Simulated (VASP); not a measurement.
Write the native input for VASP 6.6.1 that does the following.

| Item | Value |
| --- | --- |
| Task | single point |
| Functional | LDA |
| Potentials or basis | VASP PAW LDA potentials, release 64 (Pb_d, F) |
| Cutoff | 600 eV |
| k mesh | 8 × 8 × 8 |
| Occupations | gaussian, width 0.01 eV |
| Spin | no spin polarisation |
| Dipole correction | no |
| Further INCAR settings | ALGO = Normal; EDIFF = 1e-06; NBANDS = 21 |

The structure of PbF2 lies in POSCAR:

```
PbF2
1.0
    0.0000000000      2.9700000000      2.9700000000
    2.9700000000      0.0000000000      2.9700000000
    2.9700000000      2.9700000000      0.0000000000
Pb F
1 2
Direct
    0.0000000000      0.0000000000      0.0000000000
    0.2500000000      0.2500000000      0.2500000000
    0.7500000000      0.7500000000      0.7500000000
```

The input as run:

INCAR

```
PREC = Accurate
ENCUT = 600
EDIFF = 1E-6
ISMEAR = 0
SIGMA = 0.01
LREAL = F
LASPH = T
NELM = 120
ALGO = Normal
ISIF = 2
LWAVE = F
LCHARG = F
NBANDS = 21
GGA_COMPAT = F
```

KPOINTS

```
regular mesh
0
Gamma
  8 8 8
```

Potentials or basis: VASP PAW LDA potentials, release 64 (Pb_d, F).

Command:

```bash
$ cat potpaw_LDA.64/Pb_d/POTCAR potpaw_LDA.64/F/POTCAR > POTCAR
$ mpirun -np 1 vasp_std > vasp.out
```

It gave:

| Property | Result |
| --- | --- |
| Pressure | -5.0 GPa |
| Band gap on the k mesh | 4.22 eV (least direct gap 4.38 eV) |

Caveat: the cell stands under tension; spin-orbit coupling is left out, which moves the levels of the heavy elements.

It took 25 s on 1 thread of Intel Xeon 8481C, on a shared host, peak memory 0.19 GiB.
